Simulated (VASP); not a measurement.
# Nb2PdSe4 (P-3m1) in VASP: a series of runs, part 2 of 2

VASP 6.6.1. The steps go on from the part before.

### 3 Single point, PBE

This run uses another cell than the first one, of 21.90 Å³/atom, 1.013 times its volume.

Contents of INCAR:

```
SYSTEM = Nb2PdSe4
PREC = Accurate
ENCUT = 520
EDIFF = 1E-6
ISMEAR = 0
SIGMA = 0.15
LREAL = .FALSE.
LASPH = .TRUE.
NELM = 60
ALGO = Normal
ISIF = 2
LWAVE = .FALSE.
LCHARG = .TRUE.
GGA = PE
LELF = .TRUE.
LVHAR = .TRUE.
NBANDS = 39
```

Contents of KPOINTS:

```
regular mesh
0
G
  4 4 1
  0 0 0
```

Contents of POSCAR:

```
Nb2PdSe4
1.0
    3.5732196119      0.0000000000      0.0000000000
   -1.7866098059      3.0944989572      0.0000000000
    0.0000000000      0.0000000000     13.8630772109
Nb Pd Se
2 1 4
Direct
    0.0000000000      0.0000000000      0.2413431953
    0.0000000000      0.0000000000      0.7586568047
    0.0000000000      0.0000000000      0.0000000000
    0.6666666667      0.3333333333      0.3580144872
    0.3333333333      0.6666666667      0.1228959310
    0.3333333333      0.6666666667      0.6419855128
    0.6666666667      0.3333333333      0.8771040690
```

Potentials or basis: VASP PAW PBE potentials, release 64 (Nb_sv, Pd, Se).

Command:

```console
$ cat potpaw_PBE.64/Nb_sv/POTCAR potpaw_PBE.64/Pd/POTCAR potpaw_PBE.64/Se/POTCAR > POTCAR
$ mpirun -np 1 vasp_std > vasp.out
```

OUTCAR:

```text
SYSTEM = Nb2PdSe4
   PREC = Accurate
   ENCUT = 520
   EDIFF = 1E-6
   ISMEAR = 0
   LREAL = .FALSE.
   LASPH = .TRUE.
   NELM = 60
   ISIF = 2
   GGA = PE

 ion  position               nearest neighbor table
   1  0.000  0.000  0.241-   4 2.62   4 2.62   4 2.62   5 2.64   5 2.64   5 2.64
   2  0.000  0.000  0.759-   6 2.62   6 2.62   6 2.62   7 2.64   7 2.64   7 2.64
   3  0.000  0.000  0.000-   5 2.68   7 2.68   5 2.68   7 2.68   7 2.68   5 2.68
   4  0.667  0.333  0.358-   1 2.62   1 2.62   1 2.62
   5  0.333  0.667  0.123-   1 2.64   1 2.64   1 2.64   3 2.68   3 2.68   3 2.68
   6  0.333  0.667  0.642-   2 2.62   2 2.62   2 2.62
   7  0.667  0.333  0.877-   2 2.64   2 2.64   2 2.64   3 2.68   3 2.68   3 2.68

  LATTYP: Found a hexagonal cell.
 ALAT       =     3.5732196119
 C/A-ratio  =     3.8797159751

  Lattice vectors:

 A1 = (   3.5732196119,   0.0000000000,   0.0000000000)
 A2 = (  -1.7866098059,   3.0944989572,   0.0000000000)
 A3 = (   0.0000000000,   0.0000000000,  13.8630772109)

Analysis of symmetry for initial positions (statically):
=====================================================================
 Subroutine PRICEL returns:
 Original cell was already a primitive cell.

 Routine SETGRP: Setting up the symmetry group for a
 hexagonal supercell.

 Subroutine GETGRP returns: Found 12 space group operations
 (whereof 12 operations were pure point group operations)
 out of a pool of 24 trial point group operations.

The static configuration has the point symmetry D_3d.

Analysis of symmetry for dynamics (positions and initial velocities):
=====================================================================
 Subroutine PRICEL returns:
 Original cell was already a primitive cell.

 Routine SETGRP: Setting up the symmetry group for a
 hexagonal supercell.

 Subroutine GETGRP returns: Found 12 space group operations
 (whereof 12 operations were pure point group operations)
 out of a pool of 24 trial point group operations.
[... 113 lines left out ...]
  Thomas-Fermi vector in A             =   2.333449
   LORBIT       =      0    0 simple, 1 ext, 2 COOP (PROOUT), +10 PAW based schemes
   GGA     = PE    functional components
   LHFCALC =     F    Hartree Fock is set to
   AEXX    =    0.0000 exact exchange contribution
   IVDW    =     0    specifies the selected vdW correction
   LEPSILON=     F    determine dielectric tensor
   LRPA    =     F    only Hartree local field effects (RPA)
 non-spin polarized calculation
 Gauss-broadening in eV      SIGMA  =   0.15
  energy-cutoff  :      520.00
  volume of cell :      153.29
 maximum number of plane-waves:      4167
 NGX is ok and might be reduce to    28
   NGX = 13   NGY = 13   NGZ = 51

 number of electron      60.0000002 magnetization

 Free energy of the ion-electron system (eV)
  ---------------------------------------------------
  ext. energy  EPLUGINS =         0.00000000
  ---------------------------------------------------
  free energy    TOTEN  =       -44.00967450 eV

  energy without entropy =      -43.97361764  energy(sigma->0) =      -43.99164607

 E-fermi :   6.2515     XC(G=0): -10.2328

 val. band max:        6.1510194259   @ k =   0.2500   0.0000   0.0000
 cond. band min:       6.4105093055   @ k =   0.0000   0.0000   0.0000
 fundamental gap:      0.2594898796
 Fermi energy:         6.2514653871

 k-point     1 :       0.0000    0.0000    0.0000
  band No.  band energies     occupation
      1     -49.5128      2.00000
      2     -49.5128      2.00000
      3     -25.5900      2.00000
      4     -25.5897      2.00000
      5     -25.5025      2.00000
      6     -25.5025      2.00000
[... 157 lines left out ...]
     38       9.6006      0.00000
     39       9.9633      0.00000

------------------------ aborting loop because EDIFF is reached ----------------------------------------

  FORCE on cell =-STRESS in cart. coord.  units (eV):
  Direction    XX          YY          ZZ          XY          YZ          ZX
  --------------------------------------------------------------------------------------
  -------------------------------------------------------------------------------------
  Total        0.2218672      0.2218672     -0.0986982      0.0000000      0.0000000      0.0000000
  in kB        2.3189644      2.3189644     -1.0315971      0.0000000      0.0000000      0.0000000
  external PRESSURE =       1.2021106 kB  Pullay stress =       0.0000000 kB

 VOLUME and BASIS-vectors are now :
 -----------------------------------------------------------------------------
  energy-cutoff  :      520.00
  volume of cell :      153.29
      direct lattice vectors                 reciprocal lattice vectors
     3.573219612  0.000000000  0.000000000     0.279859653  0.161577046  0.000000000
    -1.786609806  3.094498957  0.000000000     0.000000000  0.323154092  0.000000000
     0.000000000  0.000000000 13.863077211     0.000000000  0.000000000  0.072134057

 POSITION                                       TOTAL-FORCE (eV/Angst)
 -----------------------------------------------------------------------------------
      0.00000      0.00000      3.34576        -0.000000      0.000000     -0.045889
      0.00000      0.00000     10.51732        -0.000000      0.000000      0.045889
      0.00000      0.00000      0.00000        -0.000000      0.000000     -0.000000
      1.78661      1.03150      4.96318        -0.000000      0.000000      0.035598
     -0.00000      2.06300      1.70372         0.000000      0.000000     -0.054615
     -0.00000      2.06300      8.89989         0.000000      0.000000     -0.035598
      1.78661      1.03150     12.15936         0.000000      0.000000      0.054615
 -----------------------------------------------------------------------------------
    total drift:                               -0.000000      0.000000      0.000000

  FREE ENERGIE OF THE ION-ELECTRON SYSTEM (eV)
  ---------------------------------------------------
  free  energy   TOTEN  =       -44.0096745047 eV

  energy  without entropy=      -43.9736176419  energy(sigma->0) =      -43.99164607
```

stdout:

```text
POSCAR found type information on POSCAR NbPdSe
 POSCAR found :  3 types and       7 ions
 scaLAPACK will be used
 LDA part: xc-table for (Slater+PW92), standard interpolation
 POSCAR, INCAR and KPOINTS ok, starting setup
 FFT: planning ... GRIDC
 FFT: planning ... GRID_SOFT
 FFT: planning ... GRID
 WAVECAR not read
 entering main loop
```

It took 36 s on 1 thread of Intel Xeon Platinum 8375C at 2.90GHz (Ice Lake), shared host; peak memory 0.27 GiB.

What came out:

```
Free energy            : -44.0097 eV
Pressure               : 0.1 GPa
Largest force          : 0.055 eV/Å
Band gap on the k mesh : zero (band 30 reaches 6.64 eV, above the bottom of band 31 at 6.11 eV)
```

Forces on the atoms (eV/Å):
```
Nb   0.000  0.000 -0.046
Nb   0.000  0.000  0.046
Pd   0.000  0.000  0.000
Se   0.000  0.000  0.036
Se   0.000  0.000 -0.055
Se   0.000  0.000 -0.036
Se   0.000  0.000  0.055
```

Stress tensor (GPa, compression positive):
```
 0.23  0.00  0.00
 0.00  0.23  0.00
 0.00  0.00 -0.10
```

Caveat: the k points lie up to 0.51 Å⁻¹ apart; this functional lacks dispersion, which binds the layers, so the pressure and a relaxed spacing across them are unreliable.
